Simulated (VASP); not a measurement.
# Mg2PbN2 (P-3m1) in VASP: further runs, part 2 of 2

VASP 6.6.1. Earlier steps stand in the parts before.

## 3. Single point, PBE

This run uses another cell than the first one, of 15.26 Å³/atom.

File INCAR:

```
SYSTEM = Mg2PbN2
ALGO = Normal ; EDIFF = 1E-6
ENCUT = 600 ; GGA = PE
GGA_COMPAT = .FALSE. ; ISIF = 2
ISMEAR = -1 ; LASPH = .TRUE.
LCHARG = .FALSE. ; LREAL = .FALSE.
LWAVE = .FALSE. ; NBANDS = 22
NELM = 120 ; PREC = Accurate
SIGMA = 0.05
```

File KPOINTS:

```
k-points
0
G
  7 7 4
  0 0 0
```

File POSCAR:

```
Mg2PbN2
1.0
    3.6268635271      0.0000000000      0.0000000000
   -1.8134317635      3.1409559505      0.0000000000
    0.0000000000      0.0000000000      6.6972098400
Pb Mg N
1 2 2
Direct
    0.0000000000      0.0000000000      0.5000000000
    0.3333333333      0.6666666667      0.8612240000
    0.6666666667      0.3333333333      0.1387760000
    0.3333333333      0.6666666667      0.2025450000
    0.6666666667      0.3333333333      0.7974550000
```

Potentials or basis: VASP PAW PBE potentials, release 64 (Pb_d, Mg, N).

Launch:

```
$ cat potpaw_PBE.64/Pb_d/POTCAR potpaw_PBE.64/Mg/POTCAR potpaw_PBE.64/N/POTCAR > POTCAR
$ mpirun -np 1 vasp_std > vasp.out
```

OUTCAR:

```text
SYSTEM = Mg2PbN2
   EDIFF = 1E-6
   ENCUT = 600
   GGA = PE
   ISIF = 2
   ISMEAR = -1
   LASPH = .TRUE.
   LREAL = .FALSE.
   NELM = 120
   PREC = Accurate

 ion  position               nearest neighbor table
   1  0.000  0.000  0.500-   4 2.89   5 2.89   4 2.89   5 2.89   5 2.89   4 2.89   2 3.20   3 3.20
                             2 3.20   3 3.20   2 3.20   3 3.20
   2  0.333  0.667  0.861-   5 2.14   5 2.14   5 2.14   4 2.29   3 2.80   3 2.80   3 2.80   1 3.20
                             1 3.20   1 3.20
   3  0.667  0.333  0.139-   4 2.14   4 2.14   4 2.14   5 2.29   2 2.80   2 2.80   2 2.80   1 3.20
                             1 3.20   1 3.20
   4  0.333  0.667  0.203-   3 2.14   3 2.14   3 2.14   2 2.29   1 2.89   1 2.89   1 2.89
   5  0.667  0.333  0.797-   2 2.14   2 2.14   2 2.14   3 2.29   1 2.89   1 2.89   1 2.89

  LATTYP: Found a hexagonal cell.
 ALAT       =     3.6268635271
 C/A-ratio  =     1.8465568914

  Lattice vectors:

 A1 = (   3.6268635271,   0.0000000000,   0.0000000000)
 A2 = (  -1.8134317635,   3.1409559505,   0.0000000000)
 A3 = (   0.0000000000,   0.0000000000,   6.6972098400)

Analysis of symmetry for initial positions (statically):
=====================================================================
 Subroutine PRICEL returns:
 Original cell was already a primitive cell.

 Routine SETGRP: Setting up the symmetry group for a
 hexagonal supercell.

 Subroutine GETGRP returns: Found 12 space group operations
 (whereof 12 operations were pure point group operations)
 out of a pool of 24 trial point group operations.

The static configuration has the point symmetry D_3d.

Analysis of symmetry for dynamics (positions and initial velocities):
=====================================================================
 Subroutine PRICEL returns:
 Original cell was already a primitive cell.

 Routine SETGRP: Setting up the symmetry group for a
 hexagonal supercell.

 Subroutine GETGRP returns: Found 12 space group operations
 (whereof 12 operations were pure point group operations)
 out of a pool of 24 trial point group operations.

The dynamic configuration has the point symmetry D_3d.

 Subroutine INISYM returns: Found 12 space group operations
 (whereof 12 operations are pure point group operations),
 and found     1 'primitive' translations

----------------------------------------------------------------------------------------

                                     Primitive cell

  volume of cell :      76.2934

  direct lattice vectors                    reciprocal lattice vectors
     3.626863527  0.000000000  0.000000000     0.275720328  0.159187205  0.000000000
    -1.813431763  3.140955950  0.000000000     0.000000000  0.318374411  0.000000000
     0.000000000  0.000000000  6.697209840     0.000000000  0.000000000  0.149315913

  length of vectors
     3.626863527  3.626863527  6.697209840     0.318374411  0.318374411  0.149315913

  position of ions in fractional coordinates (direct lattice)
     0.000000000  0.000000000  0.500000000
     0.333333333  0.666666667  0.861224000
     0.666666667  0.333333333  0.138776000
     0.333333333  0.666666667  0.202545000
     0.666666667  0.333333333  0.797455000

  ion indices of the primitive-cell ions
   primitive index   ion index
                 1           1
[... 33 lines left out ...]
  0.000000  0.000000  0.000000      1.000000
  0.142857  0.000000  0.000000      6.000000
  0.285714 -0.000000  0.000000      6.000000
  0.428571  0.000000  0.000000      6.000000
  0.142857  0.142857  0.000000      6.000000
  0.285714  0.142857  0.000000     12.000000
[... 16 lines left out ...]
  0.285714 -0.000000  0.500000      6.000000
  0.428571  0.000000  0.500000      6.000000
 [... further k-points ...]
   k-points           NKPTS =     28   k-points in BZ     NKDIM =     28   number of bands    NBANDS=     22
   number of dos      NEDOS =    301   number of ions     NIONS =      5
   total plane-waves  NPLWV =  48600
   dimension x,y,z NGX =    30 NGY =   30 NGZ =   54
   dimension x,y,z NGXF=    60 NGYF=   60 NGZF=  108
   ions per type =               1   2   2
   NGX,Y,Z   is equivalent  to a cutoff of  13.75, 13.75, 13.40 a.u.
   NGXF,Y,Z  is equivalent  to a cutoff of  27.50, 27.50, 26.81 a.u.
 SYSTEM =  Mg2PbN2
   PREC   = accura    normal or accurate (medium, high low for compatibility)
   ISTART =      0    job   : 0-new  1-cont  2-samecut
   ICHARG =      2    charge: 1-file 2-atom 10-const
   ISPIN  =      1    spin polarized calculation?
   LNONCOLLINEAR =      F non collinear calculations
   LSORBIT =      F    spin-orbit coupling
   LASPH  =      T    aspherical Exc in radial PAW
   ENCUT  =  600.0 eV  44.10 Ry    6.64 a.u.   7.24  7.24 13.38*2*pi/ulx,y,z
   NELM   =    120;   NELMIN=  2; NELMDL= -5     # of ELM steps
   EDIFF  = 0.1E-05   stopping-criterion for ELM
   LREAL  =      F    real-space projection
   EDIFFG = 0.1E-04   stopping-criterion for IOM
   NSW    =      0    number of steps for IOM
   IBRION =     -1    ionic relax: 0-MD 1-quasi-New 2-CG
   NFREE  =      0    steps in history (QN), initial steepest desc. (CG)
   ISIF   =      2    stress and relaxation
   ISYM   =      2    0-nonsym 1-usesym 2-fastsym
   POTIM  = 0.5000    time-step for ionic-motion
   TEBEG  =    0.0;   TEEND  =   0.0 temperature during run
   PSTRESS=    0.0 pullay stress
   NELECT =      28.0000    total number of electrons
   NUPDOWN=      -1.0000    fix difference up-down
   EMIN   =  10.00;   EMAX   =-10.00  energy-range for DOS
   EFERMI =   0.00;   METHOD = LEGACY
   ISMEAR =    -1;   SIGMA  =   0.05  broadening in eV -4-tet -1-fermi 0-gaus
   EFERMI_NEDOS =   21; number of points for ismear=-14 and -15
   IALGO  =     38    algorithm
   IMIX   =      4    mixing-type and parameters
     AMIX     =   0.40;   BMIX     =  1.00
     AMIX_MAG =   1.60;   BMIX_MAG =  1.00
  volume/ion in A,a.u.               =      15.26       102.97
  Fermi-wavevector in a.u.,A,eV,Ry     =   1.172101  2.214950 18.691979  1.373822
  Thomas-Fermi vector in A             =   2.308535
   LORBIT       =      0    0 simple, 1 ext, 2 COOP (PROOUT), +10 PAW based schemes
   GGA     = PE    functional components
   LHFCALC =     F    Hartree Fock is set to
   AEXX    =    0.0000 exact exchange contribution
   IVDW    =     0    specifies the selected vdW correction
   LEPSILON=     F    determine dielectric tensor
   LRPA    =     F    only Hartree local field effects (RPA)
 non-spin polarized calculation
  energy-cutoff  :      600.00
  volume of cell :       76.29
 maximum number of plane-waves:      2589
 NGX is ok and might be reduce to    30

 number of electron      27.9999998 magnetization

 Free energy of the ion-electron system (eV)
  ---------------------------------------------------
  ext. energy  EPLUGINS =         0.00000000
  ---------------------------------------------------
  free energy    TOTEN  =       -24.08250878 eV

  energy without entropy =      -24.08070185  energy(sigma->0) =      -24.08160532

 E-fermi :   5.2901     XC(G=0): -10.2148

 val. band max:        5.0303703687   @ k =   0.1429   0.0000   0.5000
 cond. band min:       5.3190806279   @ k =   0.0000   0.0000   0.5000
 fundamental gap:      0.2887102592
 Fermi energy:         5.2900517582

 k-point     1 :       0.0000    0.0000    0.0000
  band No.  band energies     occupation
      1     -11.9604      2.00000
      2     -11.9604      2.00000
      3     -11.9075      2.00000
      4     -11.7724      2.00000
      5     -11.7724      2.00000
      6      -8.7264      2.00000
[... 589 lines left out ...]
     21      13.3666      0.00000
     22      14.5394      0.00000

 [... further k-points ...]

------------------------ aborting loop because EDIFF is reached ----------------------------------------

  FORCE on cell =-STRESS in cart. coord.  units (eV):
  Direction    XX          YY          ZZ          XY          YZ          ZX
  --------------------------------------------------------------------------------------
  -------------------------------------------------------------------------------------
  Total       -0.7124026     -0.7124026     -1.6327949     -0.0000000      0.0000000      0.0000000
  in kB      -14.9606045    -14.9606045    -34.2890333     -0.0000000      0.0000000      0.0000000
  external PRESSURE =     -21.4034141 kB  Pullay stress =       0.0000000 kB

 VOLUME and BASIS-vectors are now :
 -----------------------------------------------------------------------------
  energy-cutoff  :      600.00
  volume of cell :       76.29
      direct lattice vectors                 reciprocal lattice vectors
     3.626863527  0.000000000  0.000000000     0.275720328  0.159187205  0.000000000
    -1.813431763  3.140955950  0.000000000     0.000000000  0.318374411  0.000000000
     0.000000000  0.000000000  6.697209840     0.000000000  0.000000000  0.149315913

 POSITION                                       TOTAL-FORCE (eV/Angst)
 -----------------------------------------------------------------------------------
      0.00000      0.00000      3.34860         0.000000      0.000000      0.000000
     -0.00000      2.09397      5.76780         0.000000      0.000000     -0.024864
      1.81343      1.04699      0.92941         0.000000      0.000000      0.024864
     -0.00000      2.09397      1.35649        -0.000000      0.000000     -0.063092
      1.81343      1.04699      5.34072         0.000000     -0.000000      0.063092
 -----------------------------------------------------------------------------------
    total drift:                               -0.000000     -0.000000      0.000000

  FREE ENERGIE OF THE ION-ELECTRON SYSTEM (eV)
  ---------------------------------------------------
  free  energy   TOTEN  =       -24.0825087824 eV

  energy  without entropy=      -24.0807018505  energy(sigma->0) =      -24.08160532
```

Wall time 59 s (1 thread of Intel Xeon (Emerald Rapids), shared host); peak memory 0.25 GiB.

Results:

```
Free energy            : -24.0825 eV
Pressure               : -2.1 GPa
Largest force          : 0.063 eV/Å
Band gap on the k mesh : 0.10 eV (least direct gap 0.26 eV)
```

Forces on the atoms (eV/Å):
```
Pb   0.000  0.000  0.000
Mg   0.000  0.000 -0.025
Mg   0.000  0.000  0.025
N    0.000  0.000 -0.063
N    0.000  0.000  0.063
```

Caveat: the smearing spreads over this small gap; spin-orbit coupling is left out, which moves the levels of the heavy elements.

The gap in the log of VASP goes by the Fermi energy; the results here count the filled bands.